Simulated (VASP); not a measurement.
Write the native input for VASP 6.6.1 that does the following.

```yaml
Task: single point
Functional: PBE
Potentials_or_basis: VASP PAW PBE potentials, release 64 (Hf_pv, H)
Cutoff: 500 eV
k_mesh: 3 × 3 × 4
Occupations: gaussian, width 0.2 eV
Spin: no spin polarisation
Dipole_correction: no
Further_INCAR_settings: ALGO = Normal; EDIFF = 1e-06; NBANDS = 35
```

The structure of Hf5H2 lies in POSCAR:

```
Hf5H2
1.0
    6.5074118755      0.0000000000      0.0000000000
    0.0000000000      6.5074118755      0.0000000000
    0.0000000000      0.0000000000      3.2895813634
Hf H
5 2
Direct
    0.6998627411      0.0000000000      0.5000000000
    0.3001372589      0.0000000000      0.5000000000
    0.0000000000      0.3001372589      0.5000000000
    0.0000000000      0.6998627411      0.5000000000
    0.5000000000      0.5000000000      0.5000000000
    0.5000000000      0.5000000000      0.0000000000
    0.0000000000      0.0000000000      0.0000000000
```

The cell was generated, and may not be a known phase.

These files were run (other wordings do the same):

INCAR

```
SYSTEM = Hf5H2
PREC     = Accurate       ! precision mode
ENCUT    = 500            ! plane-wave cutoff, eV
EDIFF    = 1E-6           ! SCF threshold, eV
ISMEAR   = 0              ! smearing method
SIGMA    = 0.2            ! smearing width, eV
LREAL    = .FALSE.        ! projectors in reciprocal space
LASPH    = .TRUE.         ! aspherical terms in the spheres
NELM     = 120            ! most SCF steps
ALGO     = Normal         ! electronic algorithm
ISIF     = 2              ! what is computed and relaxed
LWAVE    = .FALSE.        ! write WAVECAR
LCHARG   = .FALSE.        ! write CHGCAR
GGA      = PE             ! functional
NBANDS   = 35             ! bands
GGA_COMPAT= .FALSE.
```

KPOINTS

```
Automatic mesh
0
G
  3 3 4
  0 0 0
```

Potentials or basis: VASP PAW PBE potentials, release 64 (Hf_pv, H).

The run is started by

```console
$ cat potpaw_PBE.64/Hf_pv/POTCAR potpaw_PBE.64/H/POTCAR > POTCAR
$ mpirun -np 1 vasp_std > vasp.out
```

It gave:

```yaml
Pressure: -0.3 GPa
Largest_force: 0.008 eV/Å
Band_gap_on_the_k_mesh: zero (bands 26 and 27 overlap by 0.65 eV)
```

Caveat: the k points lie up to 0.48 Å⁻¹ apart, too coarse for converged energies and pressures of a metal; spin-orbit coupling is left out, which moves the levels of the heavy elements.

It took 50 s on 1 thread of Intel Xeon 8481C, with other jobs on the host, peak memory 0.23 GiB.
